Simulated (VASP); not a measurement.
# SiO2 in VASP: a series of runs

SiO2 is run at these levels: LDA; tasks: single point, relaxation of cell and atoms, relaxation of shape and atoms at fixed volume.

All numbers are computed with VASP 6.6.1; they aren't measurements. Logs are shortened: lines on timing, memory, paths and dates and some standing lists are left out, and cuts for length are marked.

**1. The cell of the first run**

It takes space group I4/mmm (No. 139, tetragonal). The conventional cell has a = 8.911 Å, b = 8.911 Å, c = 5.215 Å, α = 90.00°, β = 90.00°, γ = 90.00°. Si (site symmetry m2m) has 4 O at 1.60 Å within 2.1 Å. Within 2.1 Å of O (site symmetry 2/m) lie 2 Si at 1.60 Å. O (site symmetry m2m) has 2 Si at 1.60 Å within 2.1 Å.

**2. Single point, LDA**

File INCAR:

```
SYSTEM = SiO2
  PREC = Accurate
  ENCUT = 520
  EDIFF = 1E-6
  ISMEAR = 0
  SIGMA = 0.02
  LREAL = .FALSE.
  LASPH = .TRUE.
  NELM = 100
  ALGO = Normal
  ISIF = 2
  LWAVE = .FALSE.
  LCHARG = .FALSE.
  GGA = CA
  NBANDS = 44
```

File KPOINTS:

```
Automatic mesh
0
G
  6 6 6
  0 0 0
```

File POSCAR:

```
SiO2
1.0
   -4.4553296906      4.4553296906      2.6073622167
    4.4553296906     -4.4553296906      2.6073622167
    4.4553296906      4.4553296906     -2.6073622167
Si O
4 8
Direct
    0.1769371919      0.1769371919      0.3538743837
    0.8230628081      0.1769371919      0.0000000000
    0.1769371919      0.8230628081      0.0000000000
    0.8230628081      0.8230628081      0.6461256163
    0.5000000000      0.5000000000      0.5000000000
    0.0000000000      0.5000000000      0.0000000000
    0.5000000000      0.0000000000      0.0000000000
    0.0000000000      0.0000000000      0.5000000000
    0.0000000000      0.2089418893      0.2089418893
    0.7910581107      0.0000000000      0.7910581107
    0.2089418893      0.0000000000      0.2089418893
    0.0000000000      0.7910581107      0.7910581107
```

Potentials or basis: VASP PAW LDA potentials, release 64 (Si, O).

Run with:

```sh
> cat potpaw_LDA.64/Si/POTCAR potpaw_LDA.64/O/POTCAR > POTCAR
> mpirun -np 1 vasp_std > vasp.out
```

OUTCAR:

```text
SYSTEM = SiO2
   PREC = Accurate
   ENCUT = 520
   EDIFF = 1E-6
   ISMEAR = 0
   LREAL = .FALSE.
   LASPH = .TRUE.
   NELM = 100
   ISIF = 2
   GGA = CA

 ion  position               nearest neighbor table
   1  0.177  0.177  0.354-   5 1.60   8 1.60   9 1.60  11 1.60
   2  0.823  0.177  0.000-   6 1.60   7 1.60   9 1.60  10 1.60
   3  0.177  0.823  0.000-   6 1.60   7 1.60  11 1.60  12 1.60
   4  0.823  0.823  0.646-   5 1.60   8 1.60  10 1.60  12 1.60
   5  0.500  0.500  0.500-   1 1.60   4 1.60
   6  0.000  0.500  0.000-   2 1.60   3 1.60
   7  0.500  0.000  0.000-   2 1.60   3 1.60
   8  0.000  0.000  0.500-   1 1.60   4 1.60
   9  0.000  0.209  0.209-   1 1.60   2 1.60
  10  0.791  0.000  0.791-   4 1.60   2 1.60
  11  0.209  0.000  0.209-   1 1.60   3 1.60
  12  0.000  0.791  0.791-   4 1.60   3 1.60

  LATTYP: Found a body centered tetragonal cell.
 ALAT       =     8.9106593812
 C/A-ratio  =     0.5852231816

  Lattice vectors:

 A1 = (  -4.4553296906,   4.4553296906,   2.6073622167)
 A2 = (   4.4553296906,  -4.4553296906,   2.6073622167)
 A3 = (   4.4553296906,   4.4553296906,  -2.6073622167)

Analysis of symmetry for initial positions (statically):
=====================================================================
 Subroutine PRICEL returns:
 Original cell was already a primitive cell.

 Routine SETGRP: Setting up the symmetry group for a
 body centered tetragonal supercell.

 Subroutine GETGRP returns: Found 16 space group operations
 (whereof 16 operations were pure point group operations)
 out of a pool of 16 trial point group operations.

The static configuration has the point symmetry D_4h.

Analysis of symmetry for dynamics (positions and initial velocities):
=====================================================================
 Subroutine PRICEL returns:
 Original cell was already a primitive cell.

 Routine SETGRP: Setting up the symmetry group for a
 body centered tetragonal supercell.

 Subroutine GETGRP returns: Found 16 space group operations
 (whereof 16 operations were pure point group operations)
 out of a pool of 16 trial point group operations.

The dynamic configuration has the point symmetry D_4h.

 Subroutine INISYM returns: Found 16 space group operations
 (whereof 16 operations are pure point group operations),
 and found     1 'primitive' translations

[... 125 lines left out ...]
   NELECT =      64.0000    total number of electrons
   NUPDOWN=      -1.0000    fix difference up-down
   EMIN   =  10.00;   EMAX   =-10.00  energy-range for DOS
   EFERMI =   0.00;   METHOD = LEGACY
   ISMEAR =     0;   SIGMA  =   0.02  broadening in eV -4-tet -1-fermi 0-gaus
   EFERMI_NEDOS =   21; number of points for ismear=-14 and -15
   IALGO  =     38    algorithm
   IMIX   =      4    mixing-type and parameters
     AMIX     =   0.40;   BMIX     =  1.00
     AMIX_MAG =   1.60;   BMIX_MAG =  1.00
  volume/ion in A,a.u.               =      17.25       116.42
  Fermi-wavevector in a.u.,A,eV,Ry     =   1.106949  2.091831 16.671724  1.225337
  Thomas-Fermi vector in A             =   2.243457
   LORBIT       =      0    0 simple, 1 ext, 2 COOP (PROOUT), +10 PAW based schemes
   GGA     = CA    functional components
   LHFCALC =     F    Hartree Fock is set to
   AEXX    =    0.0000 exact exchange contribution
   IVDW    =     0    specifies the selected vdW correction
   LEPSILON=     F    determine dielectric tensor
   LRPA    =     F    only Hartree local field effects (RPA)
 non-spin polarized calculation
 Gauss-broadening in eV      SIGMA  =   0.02
  energy-cutoff  :      520.00
  volume of cell :      207.02
 maximum number of plane-waves:      5605
 NGX is ok and might be reduce to    54
   NGX = 25   NGY = 25   NGZ = 25

 number of electron      64.0000006 magnetization

 Free energy of the ion-electron system (eV)
  ---------------------------------------------------
  ext. energy  EPLUGINS =         0.00000000
  ---------------------------------------------------
  free energy    TOTEN  =      -103.62146298 eV

  energy without entropy =     -103.62146298  energy(sigma->0) =     -103.62146298

 E-fermi :  -1.0832     XC(G=0):  -7.8366

 val. band max:       -1.2583061679   @ k =   0.5000   0.5000   0.5000
 cond. band min:       4.0823049091   @ k =   0.0000   0.0000   0.0000
 fundamental gap:      5.3406110770
 Fermi energy:        -1.0832487682

 k-point     1 :       0.0000    0.0000    0.0000
  band No.  band energies     occupation
      1     -20.5434      2.00000
      2     -19.6364      2.00000
      3     -19.0861      2.00000
      4     -19.0861      2.00000
      5     -18.4429      2.00000
      6     -18.4046      2.00000
[... 1117 lines left out ...]
     43       9.6454      0.00000
     44       9.8108      0.00000

 [... further k-points ...]

------------------------ aborting loop because EDIFF is reached ----------------------------------------

  FORCE on cell =-STRESS in cart. coord.  units (eV):
  Direction    XX          YY          ZZ          XY          YZ          ZX
  --------------------------------------------------------------------------------------
  -------------------------------------------------------------------------------------
  Total        0.5613690      0.5613690      0.5404484      0.0000000      0.0000000      0.0000000
  in kB        4.3444814      4.3444814      4.1825753      0.0000000      0.0000000      0.0000000
  external PRESSURE =       4.2905127 kB  Pullay stress =       0.0000000 kB

 VOLUME and BASIS-vectors are now :
 -----------------------------------------------------------------------------
  energy-cutoff  :      520.00
  volume of cell :      207.02
      direct lattice vectors                 reciprocal lattice vectors
    -4.455329691  4.455329691  2.607362217     0.000000000  0.112225140  0.191764687
     4.455329691 -4.455329691  2.607362217     0.112225140  0.000000000  0.191764687
     4.455329691  4.455329691 -2.607362217     0.112225140  0.112225140  0.000000000

 POSITION                                       TOTAL-FORCE (eV/Angst)
 -----------------------------------------------------------------------------------
      1.57663      1.57663      0.00000         0.021840      0.021840     -0.000000
     -2.87870      2.87870      2.60736         0.021840     -0.021840      0.000000
      2.87870     -2.87870      2.60736        -0.021840      0.021840     -0.000000
      2.87870      2.87870      2.60736        -0.021840     -0.021840      0.000000
      2.22766      2.22766      1.30368         0.000000      0.000000     -0.000000
      2.22766     -2.22766      1.30368         0.000000      0.000000     -0.000000
     -2.22766      2.22766      1.30368         0.000000      0.000000     -0.000000
      2.22766      2.22766     -1.30368         0.000000      0.000000     -0.000000
      1.86181      0.00000      0.00000         0.003178      0.000000     -0.000000
      0.00000      7.04885      0.00000         0.000000     -0.003178     -0.000000
      0.00000      1.86181      0.00000         0.000000      0.003178     -0.000000
      7.04885      0.00000      0.00000        -0.003178     -0.000000     -0.000000
 -----------------------------------------------------------------------------------
    total drift:                               -0.000000     -0.000000      0.000000

  FREE ENERGIE OF THE ION-ELECTRON SYSTEM (eV)
  ---------------------------------------------------
  free  energy   TOTEN  =      -103.6214629806 eV

  energy  without entropy=     -103.6214629806  energy(sigma->0) =     -103.62146298
```

stdout:

```text
POSCAR found type information on POSCAR SiO
 POSCAR found :  2 types and      12 ions
 scaLAPACK will be used
 LDA part: xc-table for (Slater(with rela. corr.)+CA(PZ))
 , standard interpolation
 POSCAR, INCAR and KPOINTS ok, starting setup
 FFT: planning ... GRIDC
 FFT: planning ... GRID_SOFT
 FFT: planning ... GRID
 WAVECAR not read
 entering main loop
```

It took 5.7 min on 1 thread of Intel Xeon 6975P-C (Granite Rapids), shared host; peak memory 0.4 GiB.

What came out:

- Free energy: -103.6215 eV
- Pressure: 0.4 GPa
- Largest force: 0.031 eV/Å
- Band gap on the k mesh: 5.34 eV

Forces on the atoms (eV/Å):
```
Si   0.022  0.022  0.000
Si   0.022 -0.022  0.000
Si  -0.022  0.022  0.000
Si  -0.022 -0.022  0.000
O    0.000  0.000  0.000
O    0.000  0.000  0.000
O    0.000  0.000  0.000
O    0.000  0.000  0.000
O    0.003  0.000  0.000
O    0.000 -0.003  0.000
O    0.000  0.003  0.000
O   -0.003  0.000  0.000
```

Levels at points of the mesh, in eV from the valence-band top:
```tsv
k point	band 28	band 29	band 30	band 31	band 32	band 33	band 34	band 35	band 36	band 37
(0.00, 0.00, 0.00)	-1.40	-0.86	-0.69	-0.02	0.00	5.34	8.22	8.44	8.91	9.02
(0.50, 0.00, 0.00)	-1.17	-1.14	-0.80	-0.60	-0.25	7.58	7.60	8.54	8.88	9.19
(0.50, 0.50, 0.00)	-0.77	-0.47	-0.39	-0.39	-0.25	6.46	6.88	8.55	8.75	9.45
(0.50, 0.50, 0.50)	-1.05	-1.05	-0.18	0.00	0.00	7.44	7.60	7.60	7.96	8.50
```

**3. Single point, LDA**

File INCAR:

```
SYSTEM = SiO2
ALGO     = Normal         ! electronic algorithm
EDIFF    = 1E-7           ! SCF threshold, eV
ENCUT    = 520            ! plane-wave cutoff, eV
ISIF     = 2              ! what is computed and relaxed
ISMEAR   = 0              ! smearing method
LASPH    = .TRUE.         ! aspherical terms in the spheres
LCHARG   = .FALSE.        ! write CHGCAR
LREAL    = .FALSE.        ! projectors in reciprocal space
LWAVE    = .FALSE.        ! write WAVECAR
NBANDS   = 44             ! bands
NELM     = 60             ! most SCF steps
PREC     = Accurate       ! precision mode
SIGMA    = 0.02           ! smearing width, eV
```

File KPOINTS:

```
k-points
0
G
  6 6 6
  0 0 0
```

Edit POSCAR of step 2 so:

```diff
@@ -8,6 +8,6 @@
 Direct
-    0.1769371919      0.1769371919      0.3538743837
+    0.1769371919      0.1769371919      0.3538743838
     0.8230628081      0.1769371919      0.0000000000
     0.1769371919      0.8230628081      0.0000000000
-    0.8230628081      0.8230628081      0.6461256163
+    0.8230628081      0.8230628081      0.6461256162
     0.5000000000      0.5000000000      0.5000000000
```

Potentials or basis: VASP PAW LDA potentials, release 64 (Si, O).

Run with:

```sh
> cat potpaw_LDA.64/Si/POTCAR potpaw_LDA.64/O/POTCAR > POTCAR
> mpirun -np 1 vasp_std > vasp.out
```

Run time: 5.3 min. Hardware: 1 thread of Intel Xeon 6975P-C (Granite Rapids), shared host; peak memory 0.4 GiB.

The run converged. Its results:

| Item | Value |
| --- | --- |
| Free energy | -103.6215 eV |
| Pressure | 0.4 GPa |
| Largest force | 0.031 eV/Å |
| Band gap on the k mesh | 5.34 eV |

Forces in eV/Å, atoms in the order of the input:
```
Si   0.022  0.022  0.000
Si   0.022 -0.022  0.000
Si  -0.022  0.022  0.000
Si  -0.022 -0.022  0.000
O    0.000  0.000  0.000
O    0.000  0.000  0.000
O    0.000  0.000  0.000
O    0.000  0.000  0.000
O    0.003  0.000  0.000
O    0.000 -0.003  0.000
O    0.000  0.003  0.000
O   -0.003  0.000  0.000
```

Levels at points of the mesh, in eV from the valence-band top:
| k point | band 29 | band 30 | band 31 | band 32 | band 33 | band 34 | band 35 | band 36 |
| --- | --- | --- | --- | --- | --- | --- | --- | --- |
| (0.00, 0.00, 0.00) | -0.86 | -0.69 | -0.02 | 0.00 | 5.34 | 8.22 | 8.44 | 8.91 |
| (0.50, 0.00, 0.00) | -1.14 | -0.80 | -0.60 | -0.25 | 7.58 | 7.60 | 8.54 | 8.88 |
| (0.50, 0.50, 0.00) | -0.47 | -0.39 | -0.39 | -0.25 | 6.46 | 6.88 | 8.55 | 8.75 |
| (0.50, 0.50, 0.50) | -1.05 | -0.18 | 0.00 | 0.00 | 7.44 | 7.60 | 7.60 | 7.96 |

A k mesh can miss the band edges.

**4. Single point, LDA**

File INCAR:

```
ALGO = Normal ; EDIFF = 1E-6
ENCUT = 520 ; ISIF = 2
ISMEAR = 0 ; LASPH = True
LCHARG = True ; LELF = True
LREAL = False ; LVHAR = True
LWAVE = False ; NBANDS = 44
NELM = 100 ; PREC = Accurate
SIGMA = 0.02
```

File KPOINTS:

```
k-points
0
Gamma
  6 6 6
```

File POSCAR:

```
SiO2
1.0
   -4.4553296906      4.4553296906      2.6073622167
    4.4553296906     -4.4553296906      2.6073622167
    4.4141620169      4.4964973644     -2.5832699397
Si O
4 8
Direct
    0.1757922243      0.1791095833      0.3538576073
    0.8247156342      0.1785697874      0.0033172343
    0.1752843658      0.8214302126     -0.0033172343
    0.8242077757      0.8208904167      0.6461423927
    0.5000000000      0.5000000000      0.5000000000
    0.0000000000      0.5000000000      0.0000000000
    0.5000000000      0.0000000000      0.0000000000
    0.0000000000      0.0000000000      0.5000000000
    0.0003991546      0.2162015714      0.2157998746
    0.7977098940     -0.0004616376      0.7981730142
    0.2022901060      0.0004616376      0.2018269858
   -0.0003991546      0.7837984286      0.7842001254
```

Potentials or basis: VASP PAW LDA potentials, release 64 (Si, O).

Run with:

```sh
> cat potpaw_LDA.64/Si/POTCAR potpaw_LDA.64/O/POTCAR > POTCAR
> mpirun -np 1 vasp_std > vasp.out
```

OUTCAR:

```text
EDIFF = 1E-6
   ENCUT = 520
   ISIF = 2
   ISMEAR = 0
   LASPH = True
   LREAL = False
   NELM = 100
   PREC = Accurate

 ion  position               nearest neighbor table
   1  0.176  0.179  0.354-   8 1.60   5 1.60  11 1.60   9 1.60   2 3.14
   2  0.825  0.179  0.003-   7 1.60   6 1.60  10 1.60   9 1.60   1 3.14
   3  0.175  0.821  0.997-   7 1.60   6 1.60  11 1.60  12 1.60   4 3.14
   4  0.824  0.821  0.646-   8 1.60   5 1.60  10 1.60  12 1.60   3 3.14
   5  0.500  0.500  0.500-   1 1.60   4 1.60
   6  0.000  0.500  0.000-   2 1.60   3 1.60
   7  0.500  0.000  0.000-   2 1.60   3 1.60
   8  0.000  0.000  0.500-   1 1.60   4 1.60
   9  0.000  0.216  0.216-   1 1.60   2 1.60
  10  0.798  1.000  0.798-   4 1.60   2 1.60
  11  0.202  0.000  0.202-   1 1.60   3 1.60
  12  1.000  0.784  0.784-   4 1.60   3 1.60

  LATTYP: Found a triclinic cell.
 ALAT       =     6.8284601201
 B/A-ratio  =     1.2989194945
 C/A-ratio  =     0.7636750221
 COS(alpha) =     0.0027162694
 COS(beta)  =     0.3853657263
 COS(gamma) =     0.6505296950

  Lattice vectors:

 A1 = (  -4.4141620169,  -4.4964973644,  -2.6314544937)
 A2 = (  -8.8694917075,  -0.0411676738,  -0.0240922770)
 A3 = (   0.0000000000,   0.0000000000,  -5.2147244334)

Analysis of symmetry for initial positions (statically):
=====================================================================
 Subroutine PRICEL returns:
 Original cell was already a primitive cell.

 Routine SETGRP: Setting up the symmetry group for a
 triclinic supercell.

 Subroutine GETGRP returns: Found  2 space group operations
 (whereof  2 operations were pure point group operations)
 out of a pool of  2 trial point group operations.

The static configuration has the point symmetry S_2 .

Analysis of symmetry for dynamics (positions and initial velocities):
[... 160 lines left out ...]
   LEPSILON=     F    determine dielectric tensor
   LRPA    =     F    only Hartree local field effects (RPA)
 non-spin polarized calculation
 Gauss-broadening in eV      SIGMA  =   0.02
  energy-cutoff  :      520.00
  volume of cell :      207.02
 maximum number of plane-waves:      5609
 NGX is ok and might be reduce to    54
   NGX = 25   NGY = 25   NGZ = 25

 number of electron      64.0000019 magnetization

 Free energy of the ion-electron system (eV)
  ---------------------------------------------------
  ext. energy  EPLUGINS =         0.00000000
  ---------------------------------------------------
  free energy    TOTEN  =      -103.62165706 eV

  energy without entropy =     -103.62165706  energy(sigma->0) =     -103.62165706

 E-fermi :  -1.1710     XC(G=0):  -7.8377

 val. band max:       -1.2530573388   @ k =   0.5000   0.5000   0.5000
 cond. band min:       4.0815522231   @ k =   0.0000   0.0000   0.0000
 fundamental gap:      5.3346095619
 Fermi energy:        -1.1710420369

 k-point     1 :       0.0000    0.0000    0.0000
  band No.  band energies     occupation
      1     -20.5410      2.00000
      2     -19.6350      2.00000
      3     -19.0838      2.00000
      4     -19.0825      2.00000
      5     -18.4447      2.00000
      6     -18.4066      2.00000
[... 1117 lines left out ...]
     43       9.5518      0.00000
     44       9.8742      0.00000

 [... further k-points ...]

------------------------ aborting loop because EDIFF is reached ----------------------------------------

  FORCE on cell =-STRESS in cart. coord.  units (eV):
  Direction    XX          YY          ZZ          XY          YZ          ZX
  --------------------------------------------------------------------------------------
  -------------------------------------------------------------------------------------
  Total        0.4319003      0.4606128      0.4344214     -0.0027619     -0.1678471     -0.1641253
  in kB        3.3425126      3.5647208      3.3620234     -0.0213748     -1.2989828     -1.2701793
  external PRESSURE =       3.4230856 kB  Pullay stress =       0.0000000 kB

 VOLUME and BASIS-vectors are now :
 -----------------------------------------------------------------------------
  energy-cutoff  :      520.00
  volume of cell :      207.02
      direct lattice vectors                 reciprocal lattice vectors
    -4.455329691  4.455329691  2.607362217    -0.001036971  0.111188169  0.191764687
     4.455329691 -4.455329691  2.607362217     0.112225140 -0.000000000  0.191764687
     4.414162017  4.496497364 -2.583269940     0.112225140  0.112225140  0.000000000

 POSITION                                       TOTAL-FORCE (eV/Angst)
 -----------------------------------------------------------------------------------
      1.57676      1.57634      0.01125         0.019509      0.021770      0.001197
     -2.86415      2.89371      2.60736         0.019721     -0.021581      0.000253
      7.27831      1.60279      0.02410        -0.019721      0.021581     -0.000253
      2.83740      2.92016      2.62021        -0.019509     -0.021770     -0.001197
      2.20708      2.24825      1.31573         0.000000      0.000000      0.000000
      2.22766     -2.22766      1.30368         0.000000      0.000000      0.000000
     -2.22766      2.22766      1.30368         0.000000      0.000000      0.000000
      2.20708      2.24825     -1.29163         0.000000      0.000000      0.000000
      1.91405      0.00887      0.00729         0.010937     -0.000052      0.000212
      4.42248      2.68977      2.62418         0.000128     -0.002974     -0.000065
     -0.00832      1.80673      0.00727        -0.000128      0.002974      0.000065
      2.50012      4.48762      2.62417        -0.010937      0.000052     -0.000212
 -----------------------------------------------------------------------------------
    total drift:                               -0.000000     -0.000000      0.000000

  FREE ENERGIE OF THE ION-ELECTRON SYSTEM (eV)
  ---------------------------------------------------
  free  energy   TOTEN  =      -103.6216570579 eV

  energy  without entropy=     -103.6216570579  energy(sigma->0) =     -103.62165706
```

It took 52 min on 1 thread of Oxide Virtual Turin-like, shared host; peak memory 0.75 GiB.

What came out:

```
Free energy            : -103.6217 eV
Pressure               : 0.3 GPa
Largest force          : 0.029 eV/Å
Band gap on the k mesh : 5.33 eV (least direct gap 5.34 eV)
```

Forces on the atoms (eV/Å):
```
Si   0.020  0.022  0.001
Si   0.020 -0.022  0.000
Si  -0.020  0.022  0.000
Si  -0.020 -0.022 -0.001
O    0.000  0.000  0.000
O    0.000  0.000  0.000
O    0.000  0.000  0.000
O    0.000  0.000  0.000
O    0.011  0.000  0.000
O    0.000 -0.003  0.000
O    0.000  0.003  0.000
O   -0.011  0.000  0.000
```

(Continued in part 2 of 2.)
